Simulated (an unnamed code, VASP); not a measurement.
# Sn in VASP and in the unnamed code

```
Sn
1.0
    -1.92857    1.92857    1.87240
     1.92857   -1.92857    1.87240
     1.92857    1.92857   -1.87240
Sn
1
Direct
  0.00000 0.00000 0.00000
```

Change from the starting cell: strain +0.0300 x Voigt [1, 1, 0, 0, 0, 0], atoms carried along.

Alike in both runs: task single point; functional PBEsol; k mesh 22 × 22 × 22; occupations gaussian, width 0.15 eV; no spin polarisation.

|  | VASP | unnamed code |
| --- | --- | --- |
| version | VASP 6.6.1 | unnamed code |
| potentials or method | VASP PAW PBE potentials, release 64 (Sn_d) | scalar-relativistic, plane waves, PAW |
| plane-wave cutoff (eV) | 520 | 420 |
| valence electrons in the cell | 14 | 14 |

```csv
,VASP,unnamed code,unnamed code less VASP
gap on the k mesh at the Fermi level (eV),none,none,-
pressure (GPa),-3.1,-3.1,-0.02
"traceless stress, the component that is largest in VASP (GPa)",-0.43,-0.43,-0.001
```

VASP's potentials were made for PBE, not for PBEsol. A gap of «none» marks a metal or a gap that the smearing closes.

Time and hardware:

|  | VASP | unnamed code |
| --- | --- | --- |
| wall time | not given | 16 s |
| run on | 1 core | 1 thread |
| processor | AMD EPYC 9R45 (Zen 5) | Arm Neoverse V1 |
| launch command | `mpirun -np 1 vasp_std > vasp.out` | `dft run input.yaml --threads 1 --pin off --max-ram 2560MiB --backend cpu --events-out ev --progress --plain --runs-dir out` |

Each run was timed once on a host shared with other jobs, which can slow it. A run may also have computed things that aren't shown. The unnamed code was a development build. These times show the scale of the cost.
